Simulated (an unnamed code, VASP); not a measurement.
**One calculation of Fe, two programs**

The input INCAR:

```
SYSTEM = Fe
PREC = Accurate
ENCUT = 690
EDIFF = 1E-6
ISMEAR = -1
SIGMA = 0.15
LREAL = .False.
LASPH = .True.
NELM = 200
ALGO = Normal
ISIF = 2
LWAVE = .False.
LCHARG = .False.
ISPIN = 2
MAGMOM = 2.4
LORBIT = 11
LMAXMIX = 4
GGA = PE
IVDW = 13
NBANDS = 18
GGA_COMPAT = .False.
```

File KPOINTS:

```
Automatic mesh
0
Gamma
  11 11 11
  0 0 0
```

The input POSCAR:

```
Fe
1.0
    0.0128625000      1.7150000000      1.7150000000
    1.7150000000      0.0128625000      1.7150000000
    1.7278625000      1.7278625000      0.0000000000
Fe
1
Direct
    0.0000000000      0.0000000000      0.0000000000
```

Input for the unnamed code:

```yaml
crystal:
  lattice:
    - [0.0128625, 1.715, 1.715]
    - [1.715, 0.0128625, 1.715]
    - [1.7278625, 1.7278625, 0.0]
  atoms:
    - { symbol: Fe, position: [0.0, 0.0, 0.0], spin: 2.4 }
basis:
  ecutwfc: 520.0
kpoints:
  mp_grid:
    grid: [11, 11, 11]
hamiltonian:
  xc: pbe
  dispersion: d4
magnetization:
  spin_polarized: true
scf:
  occupations:
    method: fermi_dirac
    width: 0.15
output:
  stress: true
```

Alike in both runs: task single point; functional PBE; dispersion D4; k mesh 11 × 11 × 11; occupations fermi-dirac, width 0.15 eV; collinear spin.

```csv
,VASP,unnamed code
version,VASP 6.6.1,unnamed code
potentials or method,"VASP PAW PBE potentials, release 64 (Fe_sv), cutoff 690 eV","plane waves, PAW"
valence electrons in the cell,16,16
```

The unnamed code gave:

- pressure (GPa): 2.8
- traceless stress, the component that is largest in VASP (GPa): -3.54
- net moment per atom (μB): 0.53
- size of the moment on the site where the two differ most (μB): 0.54

Task: What did VASP give for the same quantities?

Result: Pressure (GPa): 1.3; traceless stress, the component that is largest in VASP (GPa): -3.52; net moment per atom (μB): 0.56; size of the moment on the site where the two differ most (μB): 0.55.

Site moments also hang on the region over which each program counts them.
